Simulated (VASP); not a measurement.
InSb: single point with PBE+D3(BJ)

InSb, a slab with vacuum:

```
In Sb
1.0
     4.64532    0.00000    0.00000
    -2.32266    4.02297    0.00000
     0.00000    0.00000   19.04912
In Sb
2 2
Direct
  0.33333 0.66667 0.27689
  0.33333 0.66667 0.53804
  0.66667 0.33333 0.23623
  0.66667 0.33333 0.49738
```

This cell differs from its parent crystal: layers slid over each other.

```yaml
Program: VASP 6.6.1
Task: single point
Functional: PBE
Dispersion: D3(BJ)
Potentials_or_basis: VASP PAW PBE potentials, release 64 (In_d, Sb)
Cutoff: 400 eV
k_mesh: 6 × 6 × 1
Occupations: gaussian, width 0.05 eV
Spin: no spin polarisation
```

- Largest force: 0.103 eV/Å
- Band gap on the k mesh: 0.14 eV (least direct gap 0.18 eV)
- Dispersion energy per atom: -0.184 eV

Forces in eV/Å, atoms in the order of the input:
```
In   0.000  0.000  0.079
In   0.000  0.000  0.035
Sb   0.000  0.000 -0.011
Sb   0.000  0.000 -0.103
```

Levels at points of the mesh, in eV from the valence-band top:
| k point | band 15 | band 16 | band 17 | band 18 | band 19 | band 20 | band 21 | band 22 |
| --- | --- | --- | --- | --- | --- | --- | --- | --- |
| (0.00, 0.00, 0.00) | -0.60 | -0.60 | -0.03 | -0.03 | 0.14 | 0.70 | 2.22 | 3.39 |
| (0.50, 0.00, 0.00) | -1.76 | -1.24 | -1.19 | -0.46 | 0.59 | 1.23 | 1.79 | 2.32 |

Wall time 110 s on 1 thread of Intel(R) Xeon(R) Processor (Emerald Rapids), on a shared host, peak memory 0.34 GiB.

Caveat: the cell differs from its parent crystal (layers slid over each other); semilocal functionals underestimate gaps, and a narrow one can read as zero; spin-orbit coupling is left out, which moves the levels of the heavy elements.
